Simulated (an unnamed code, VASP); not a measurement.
One calculation of Hf4F, two programs

File INCAR:

```
ALGO     = Normal         # electronic algorithm
AMIX     = 0.1          
AMIX_MAG = 0.4          
BMIX     = 1E-4         
BMIX_MAG = 1E-4         
DIPOL    = 0.5 0.5 0.376
EDIFF    = 1E-6           # SCF threshold, eV
ENCUT    = 640            # plane-wave cutoff, eV
GGA      = PE             # functional
GGA_COMPAT= False        
IDIPOL   = 3            
ISIF     = 2              # what is computed and relaxed
ISMEAR   = 0              # smearing method
KPAR     = 4            
LASPH    = True           # aspherical terms in the spheres
LCHARG   = False          # write CHGCAR
LDIPOL   = True         
LREAL    = False          # projectors in reciprocal space
LWAVE    = False          # write WAVECAR
NBANDS   = 32             # bands
NELM     = 300            # most SCF steps
NELMDL   = -8           
PREC     = Accurate       # precision mode
SIGMA    = 0.1            # smearing width, eV
```

KPOINTS

```
k-points
0
Gamma
  9 9 1
```

The input POSCAR:

```
Hf4F
1.0
    3.2048170381      0.0000000000      0.0000000000
   -1.6024085190      2.7754529695      0.0000000000
    0.0000000000      0.0000000000     24.5281466259
Hf F
4 1
Direct
    0.6666666667      0.3333333333      0.1630779553
    0.3333333333      0.6666666667      0.2663815885
    0.6666666667      0.3333333333      0.3732987945
    0.3333333333      0.6666666667      0.4699966451
    1.0000000000      0.0000000000      0.6073898225
```

Input for the unnamed code:

```yaml
crystal:
  lattice:
    - [3.2048170381, 0.0, 0.0]
    - [-1.602408519, 2.7754529695, 0.0]
    - [0.0, 0.0, 24.5281466259]
  atoms:
    - { symbol: Hf, position: [0.6666666667, 0.3333333333, 0.1630779553] }
    - { symbol: Hf, position: [0.3333333333, 0.6666666667, 0.2663815885] }
    - { symbol: Hf, position: [0.6666666667, 0.3333333333, 0.3732987945] }
    - { symbol: Hf, position: [0.3333333333, 0.6666666667, 0.4699966451] }
    - { symbol: F, position: [1.0, 0.0, 0.6073898225] }
basis:
  ecutwfc: 420
kpoints:
  mp_grid: { grid: [9, 9, 1] }
hamiltonian:
  xc: pbe
scf:
  occupations: { method: gaussian, width: 0.1 }
output:
  forces: true
  eigenvalues: true
efield:
  axis: 3
  dipole_correction: true
  ramp_width: 0.04
```

Alike in both runs: task single point; functional PBE; k mesh 9 × 9 × 1; occupations gaussian, width 0.1 eV; no spin polarisation.

```csv
,VASP,unnamed code
version,VASP 6.6.1,unnamed code
potentials or method,"VASP PAW PBE potentials, release 64 (Hf_pv, F)","scalar-relativistic, plane waves, PAW"
plane-wave cutoff (eV),640,420
valence electrons in the cell,47,111
```

VASP gave:

```
gap on the k mesh at the Fermi level (eV) : none
rms of the force components (eV/Å)        : 0.537
```

What did the unnamed code give for the same quantities?

gap on the k mesh at the Fermi level (eV): none; rms of the force components (eV/Å): 0.541.

Atom by atom the forces differ by 0.019 eV/Å (rms over components). A gap of «none» marks a metal or a gap that the smearing closes. VASP's potentials hold 47 valence electrons a cell and the unnamed code's 111, so a difference there can come from the potentials and not from the codes. The unnamed code's warnings: vacuum density over bound.

Spin-orbit coupling is off throughout.

How long it took:

|  | unnamed code | VASP |
| --- | --- | --- |
| wall time | 14 s | not given |
| run on | 1 thread | 4 cores (one MPI rank each) |
| processor | Arm Neoverse V2 | AMD EPYC 7R43 (Zen 3) |
| launch command | `dft run input.yaml --threads 1 --pin off --max-ram 3072MiB --backend cpu --events-out ev --progress --plain --runs-dir out` | `mpirun -np 4 vasp_std > vasp.out` |

Each run was timed once on a host shared with other jobs, which can slow it. A run may also have computed things that aren't shown. The unnamed code was a development build.
